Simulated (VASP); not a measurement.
# Ti36O (a cell with a defect): single point with PBE

System: Ti36O (a cell with a defect).

```
Ti O
1.0
     8.81807    0.00000    0.00000
    -4.40904    7.63667    0.00000
     0.00000    0.00000    9.29704
Ti O
36 1
Cartesian
  -0.0140 1.6930 1.2764
  1.7159 0.7601 3.4738
  0.1017 1.7542 5.6913
  1.4272 0.9149 8.1648
  -1.4325 4.2996 1.1240
  0.0401 3.6545 3.4761
  -1.4465 4.2233 5.8698
  0.0355 3.3266 8.1618
  -2.8749 6.7919 1.1245
  -1.5440 5.9000 3.5291
  -2.9458 6.8230 5.8696
  -1.3782 5.9949 8.1045
  2.9820 1.7603 1.1165
  4.4549 1.0029 3.4675
  2.9800 1.6724 5.8592
  4.4451 0.8023 8.1527
  1.5424 4.2472 1.1169
  2.9353 3.3934 3.5276
  1.4683 4.2941 5.8581
  3.0211 3.4435 8.0970
  0.0065 6.7951 1.2710
  1.6233 5.9050 3.4654
  0.0656 6.8272 5.7013
  1.4454 5.9953 8.1545
  5.9460 1.7001 1.1133
  7.1982 0.7641 3.5223
  5.8753 1.7452 5.8571
  7.4636 0.9176 8.0911
  4.4176 4.2513 1.2151
  5.9641 3.3956 3.4678
  4.4741 4.2815 5.7574
  5.8615 3.4450 8.1572
  2.9761 6.8478 1.1127
  4.4489 6.0177 3.4701
  2.9744 6.7644 5.8574
  4.4428 5.9023 8.1551
  0.0489 1.7274 3.5476
```

```json
{
 "Program": "VASP 6.6.1",
 "Task": "single point",
 "Functional": "PBE",
 "Potentials or basis": "VASP PAW PBE potentials, release 64 (Ti_sv, O)",
 "Cutoff": "520 eV",
 "k mesh": "2 × 2 × 2",
 "Occupations": "methfessel-paxton, width 0.1 eV",
 "Spin": "no spin polarisation"
}
```

```yaml
Pressure: 1.2 GPa
Largest_force: 0.173 eV/Å
Band_gap_on_the_k_mesh: zero (bands 219 and 220 overlap by 0.06 eV)
```

Forces on the atoms (eV/Å):
```
Ti  -0.005  0.007 -0.006
Ti   0.076 -0.045  0.004
Ti   0.024  0.013  0.029
Ti  -0.002  0.003  0.013
Ti  -0.009  0.008  0.005
Ti   0.003  0.073  0.001
Ti   0.003 -0.016  0.008
Ti   0.002 -0.005  0.015
Ti   0.012 -0.006  0.005
Ti   0.004 -0.001  0.034
Ti  -0.014  0.014  0.011
Ti  -0.003  0.000 -0.004
Ti   0.008  0.015 -0.001
Ti  -0.011  0.000 -0.007
Ti  -0.015 -0.018  0.004
Ti   0.002 -0.008  0.001
Ti   0.017  0.001 -0.009
Ti   0.005 -0.007  0.015
Ti  -0.029 -0.010  0.003
Ti  -0.003  0.008 -0.013
Ti  -0.002 -0.002  0.013
Ti  -0.011  0.002  0.001
Ti   0.007  0.010 -0.002
Ti   0.010  0.011  0.018
Ti   0.001  0.003 -0.011
Ti  -0.086 -0.051  0.023
Ti  -0.005  0.003  0.004
Ti   0.001 -0.006 -0.009
Ti   0.010  0.002  0.010
Ti  -0.009 -0.004 -0.001
Ti   0.010 -0.003  0.003
Ti   0.005  0.000  0.010
Ti  -0.001  0.009 -0.006
Ti  -0.006  0.005  0.003
Ti   0.007 -0.011  0.009
Ti  -0.002  0.002  0.000
O    0.005  0.003 -0.173
```

Stress tensor (GPa, compression positive):
```
 2.04  0.07 -0.25
 0.07  1.93 -0.14
-0.25 -0.14 -0.26
```

Levels at points of the mesh, in eV from the Fermi level:
```
           k point  band 216  band 217  band 218  band 219  band 220  band 221  band 222  band 223
(0.00, 0.00, 0.00)     -0.37     -0.26     -0.24     -0.14      0.04      0.08      0.11      0.15
(0.50, 0.00, 0.00)     -0.29     -0.15     -0.13     -0.09     -0.03      0.02      0.06      0.07
(0.00, 0.50, 0.00)     -0.28     -0.15     -0.14     -0.09     -0.05      0.02      0.06      0.07
(0.50, 0.50, 0.00)     -0.28     -0.15     -0.14     -0.09     -0.05      0.02      0.06      0.07
(0.00, 0.00, 0.50)     -0.30     -0.27     -0.15     -0.14      0.04      0.05      0.13      0.16
(0.50, 0.00, 0.50)     -0.08     -0.03      0.00      0.01      0.06      0.07      0.13      0.16
(0.00, 0.50, 0.50)     -0.09     -0.02      0.00      0.02      0.05      0.06      0.14      0.17
(0.50, 0.50, 0.50)     -0.09     -0.03      0.00      0.02      0.05      0.06      0.14      0.17
```

Run time: 8 min on 1 × NVIDIA H100 80GB with 1 thread of Intel(R) Xeon(R) Platinum 8481C CPU @ 2.70GHz (Sapphire Rapids), on a shared host, peak memory 2 GiB.

Caveat: the k points lie up to 0.41 Å⁻¹ apart.
